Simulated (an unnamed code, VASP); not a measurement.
Two plane-wave programs on LiNbO3

INCAR

```
ALGO = Normal ; EDIFF = 1E-7
ENCUT = 520 ; GGA = PE
ISIF = 2 ; ISMEAR = 0
LASPH = True ; LCHARG = False
LREAL = False ; LWAVE = False
NBANDS = 45 ; NELM = 80
PREC = Accurate ; SIGMA = 0.02
```

KPOINTS

```
k-points
0
Gamma
  6 6 6
```

Contents of POSCAR:

```
LiNbO3
1.0
    2.5947506763      1.4980800015      4.6714899573
   -2.5947506763      1.4980800015      4.6714899573
    0.0000000000     -2.9961600029      4.6714899573
Li Nb O
2 2 6
Direct
    0.2816011486      0.2816011486      0.2816011486
    0.7816011486      0.7816011486      0.7816011486
    0.0004547331      0.0004547331      0.0004547331
    0.5004547331      0.5004547331      0.5004547331
    0.1104440530      0.3581696854      0.7211453799
    0.7211453799      0.1104440530      0.3581696854
    0.3581696854      0.7211453799      0.1104440530
    0.2211453799      0.8581696854      0.6104440530
    0.8581696854      0.6104440530      0.2211453799
    0.6104440530      0.2211453799      0.8581696854
```

Input for the unnamed code:

```yaml
crystal:
  lattice:
    - [2.5947506763, 1.4980800015, 4.6714899573]
    - [-2.5947506763, 1.4980800015, 4.6714899573]
    - [0.0, -2.9961600029, 4.6714899573]
  atoms:
    - { symbol: Li, position: [0.2816011486, 0.2816011486, 0.2816011486] }
    - { symbol: Li, position: [0.7816011486, 0.7816011486, 0.7816011486] }
    - { symbol: Nb, position: [0.0004547331, 0.0004547331, 0.0004547331] }
    - { symbol: Nb, position: [0.5004547331, 0.5004547331, 0.5004547331] }
    - { symbol: O, position: [0.110444053, 0.3581696854, 0.7211453799] }
    - { symbol: O, position: [0.7211453799, 0.110444053, 0.3581696854] }
    - { symbol: O, position: [0.3581696854, 0.7211453799, 0.110444053] }
    - { symbol: O, position: [0.2211453799, 0.8581696854, 0.610444053] }
    - { symbol: O, position: [0.8581696854, 0.610444053, 0.2211453799] }
    - { symbol: O, position: [0.610444053, 0.2211453799, 0.8581696854] }
basis:
  ecutwfc: 420
kpoints:
  mp_grid: { grid: [6, 6, 6] }
  band_path: { path: [VBM, CBM], npoints: 2 }
hamiltonian:
  xc: pbe
scf:
  occupations: { method: gaussian, width: 0.02 }
output:
  forces: false
  stress: false
  eigenvalues: true
checkpoint:
  read: start.run
  write: ck
  compress: false
  write_wavefunctions: false
  write_every: 100000
```

Alike in both runs: task single point; functional PBE; k mesh 6 × 6 × 6; occupations gaussian, width 0.02 eV; no spin polarisation.

|  | VASP | unnamed code |
| --- | --- | --- |
| version | VASP 6.6.1 | unnamed code |
| potentials or method | VASP PAW PBE potentials, release 64 (Li_sv, Nb_sv, O) | scalar-relativistic, plane waves, PAW |
| plane-wave cutoff (eV) | 520 | 420 |
| valence electrons in the cell | 68 | 68 |

VASP gave:

* gap on the k mesh at the Fermi level (eV): 3.56
* least direct gap on the mesh (eV): 3.57

**Question.** What did the unnamed code give for the same quantities?

**Answer.** gap on the k mesh at the Fermi level (eV): 3.57; least direct gap on the mesh (eV): 3.59.

With one functional, cell and mesh, what is left measures potentials, basis and numerics.

Noted on VASP's run: the cutoff is under 1.25 times that of the potentials, so the pressure is a little rough.

Time and hardware:

- unnamed code: 63 s of wall time on 2 threads of an Intel Xeon at 2.5 GHz (Skylake/Cascade Lake), started by `dft run input.yaml --threads 2 --pin off --max-ram 5120MiB --backend cpu --events-out ev --progress --plain --runs-dir out`.

Each time is that of a single run on a host shared with other jobs, which can slow it. A run may also have computed things that aren't shown. The unnamed code was a development build. These times show the scale of the cost.
